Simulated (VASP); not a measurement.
A run of VASP 6.6.1:

POSCAR

```
InAs
1.0
    0.0000000000      3.0932871344      3.0932871344
    3.0932871344      0.0000000000      3.0932871344
    3.0932871344      3.0932871344      0.0000000000
In As
1 1
Direct
    0.0000000000      0.0000000000      0.0000000000
    0.2500000000      0.2500000000      0.2500000000
```

Contents of INCAR.step1:

```
PREC     = Accurate       # precision mode
ENCUT    = 400            # plane-wave cutoff, eV
EDIFF    = 1E-6           # SCF threshold, eV
ISMEAR   = 0              # smearing method
SIGMA    = 0.1            # smearing width, eV
LREAL    = F              # projectors in reciprocal space
LASPH    = T              # aspherical terms in the spheres
NELM     = 120            # most SCF steps
ALGO     = Normal         # electronic algorithm
ISIF     = 2              # what is computed and relaxed
LWAVE    = F              # write WAVECAR
LCHARG   = T              # write CHGCAR
GGA      = PE             # functional
NBANDS   = 16             # bands
GGA_COMPAT= F            
NEDOS    = 2001           # points of the DOS
LORBIT   = 11             # projections on sites
```

Contents of KPOINTS.step1:

```
Automatic mesh
0
Gamma
  12 12 12
```

INCAR.step2

```
PREC     = Accurate       # precision mode
ENCUT    = 400            # plane-wave cutoff, eV
EDIFF    = 1E-6           # SCF threshold, eV
ISMEAR   = -5             # smearing method
SIGMA    = 0.1            # smearing width, eV
LREAL    = F              # projectors in reciprocal space
LASPH    = T              # aspherical terms in the spheres
NELM     = 120            # most SCF steps
ALGO     = Normal         # electronic algorithm
ISIF     = 2              # what is computed and relaxed
LWAVE    = F              # write WAVECAR
LCHARG   = F              # write CHGCAR
GGA      = PE             # functional
LORBIT   = 11             # projections on sites
NEDOS    = 1001           # points of the DOS
ICHARG   = 11             # starting density
GGA_COMPAT= F
```

The input KPOINTS.step2:

```
Automatic mesh
0
Gamma
  18 18 18
```

Potentials or basis: VASP PAW PBE potentials, release 64 (In_d, As).

Run with:

```sh
$ cat potpaw_PBE.64/In_d/POTCAR potpaw_PBE.64/As/POTCAR > POTCAR
$ cp INCAR.step1 INCAR
$ cp KPOINTS.step1 KPOINTS
$ mpirun -np 1 vasp_std > vasp.out
$ cp INCAR.step2 INCAR
$ cp KPOINTS.step2 KPOINTS
$ mpirun -np 1 vasp_std > vasp.out
```

Hardware: 1 thread of Intel(R) Xeon(R) Processor (Emerald Rapids), on a shared host.

How long does it take, and how much memory?

It took 2.8 min on 1 thread of Intel(R) Xeon(R) Processor (Emerald Rapids), with other jobs on the host, peak memory 0.25 GiB. Counts: k points 195.
